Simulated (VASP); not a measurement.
Input of a VASP 6.6.1 run:

The input INCAR:

```
PREC = Accurate ; ENCUT = 600
EDIFF = 1E-6 ; ISMEAR = -1
SIGMA = 0.05 ; LREAL = F
LASPH = T ; NELM = 120
ALGO = Normal ; ISIF = 2
LWAVE = F ; LCHARG = F
GGA = PS ; NBANDS = 15
GGA_COMPAT = F
```

Contents of KPOINTS:

```
Automatic mesh
0
Gamma
  9 9 9
```

POSCAR

```
YN
1.0
    0.0000000000      2.4546494773      2.4546494773
    2.4546494773      0.0000000000      2.4546494773
    2.4546494773      2.4546494773      0.0000000000
Y N
1 1
Direct
    0.0000000000      0.0000000000      0.0000000000
    0.5000000000      0.5000000000      0.5000000000
```

Potentials or basis: VASP PAW PBE potentials, release 64 (Y_sv, N).

Launch:

```console
$ cat potpaw_PBE.64/Y_sv/POTCAR potpaw_PBE.64/N/POTCAR > POTCAR
$ mpirun -np 1 vasp_std > vasp.out
```

**Question.** Estimate the pressure.

**Answer.** -5.4 GPa.

**Question.** Predict the band gap on the k mesh.

**Answer.** 0.19 eV (least direct gap 0.61 eV).

Caveat: the cell stands under tension; the PAW data sets were made with another functional, which shifts forces and pressure a little; an odd mesh through Γ misses points on the zone boundary, where band edges can lie.

Time and hardware: the PBEsol single point behind this (2 atoms in its input) took 32 s of wall time on one MPI rank of Intel Xeon 8259CL. The host was shared with other jobs.
